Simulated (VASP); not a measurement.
MnHg: single point with PBE

Crystal: MnHg.

```
CELL_PARAMETERS angstrom
3.25880 0.00000 0.00000
0.00000 3.25880 0.00000
0.00000 0.00000 3.25880
ATOMIC_POSITIONS crystal
Mn 0.50000 0.50000 0.50000
Hg 0.00000 0.00000 0.00000
```

```
Program                : VASP 6.6.1
Task                   : single point
Functional             : PBE
Potentials or basis    : VASP PAW PBE potentials, release 64 (Mn_pv, Hg)
Cutoff                 : 520 eV
k mesh                 : 10 × 10 × 10
Occupations            : fermi-dirac, width 0.1 eV
Spin                   : no spin polarisation
Dipole correction      : no
Further INCAR settings : ALGO = Normal; EDIFF = 1e-06; NBANDS = 20
```

```
Pressure               : -10.2 GPa
Band gap on the k mesh : zero (an odd number of electrons rules out a gap without spin polarisation)
```

Levels at points of the mesh, in eV from the Fermi level:
```
           k point  band 10  band 11  band 12  band 13  band 14  band 15
(0.00, 0.00, 0.00)    -0.73    -0.73     0.31     0.31     0.31     5.98
(0.50, 0.00, 0.00)    -4.28    -1.12    -0.58    -0.58     0.10     0.82
(0.50, 0.50, 0.00)    -0.92    -0.92    -0.47     0.23     0.23     0.52
(0.50, 0.50, 0.50)    -2.03    -2.03     0.55     0.55     1.26     5.57
```

Run time: 28 s on 1 thread of Intel Xeon 8259CL, on a shared host, peak memory 0.17 GiB.

Caveat: the cell stands under tension; spin-orbit coupling is left out, which moves the levels of the heavy elements; the run has no spin polarisation. Spin polarisation is off, so any magnetic state and its effect on volume and gap are missing.
